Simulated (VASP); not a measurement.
TePt: single point with LDA

Crystal: TePt.

```
Te Pt
1.0
     1.97203    1.13855    6.72561
    -1.97203    1.13855    6.72561
     0.00000   -2.27710    6.72561
Te Pt
2 2
Direct
  0.59707 0.59707 0.59707
  0.40293 0.40293 0.40293
  0.86937 0.86937 0.86937
  0.13063 0.13063 0.13063
```

| Property | Result |
| --- | --- |
| Program | VASP 6.6.1 |
| Task | single point |
| Functional | LDA |
| Potentials or basis | VASP PAW LDA potentials, release 64 (Te, Pt) |
| Cutoff | 520 eV |
| k mesh | 6 × 6 × 6 |
| Occupations | gaussian, width 0.05 eV |
| Spin | non-collinear spin, zero start, spin-orbit coupling |
| Starting moments | [[0.0, 0.0, 0.0], [0.0, 0.0, 0.0], [0.0, 0.0, 0.0], [0.0, 0.0, 0.0]] μB |
| Dipole correction | no |
| Further INCAR settings | ALGO = Normal; EDIFF = 1e-07; NBANDS = 46 |

```
Pressure                                              : -1.5 GPa
Largest force                                         : 0.068 eV/Å
Net moment                                            : 0.00 μB per cell
Valence electrons inside the program's atomic spheres : Te 3.36; Pt 9.45
```

Forces on the atoms (eV/Å):
```
Te   0.000  0.000  0.015
Te   0.000  0.000 -0.015
Pt   0.000  0.000 -0.068
Pt   0.000  0.000  0.068
```

Stress tensor (GPa, compression positive):
```
-1.29  0.00  0.00
 0.00 -1.29  0.00
 0.00  0.00 -1.77
```

Moments on the atoms (μB; x, y, z):
```
Te  0.00 0.00 0.00
Te  0.00 0.00 0.00
Pt  0.00 0.00 0.00
Pt  0.00 0.00 0.00
```

It took 11 min on 1 thread of Intel(R) Xeon(R) Platinum 8375C CPU @ 2.90GHz (Ice Lake), with other jobs on the host, peak memory 0.78 GiB.
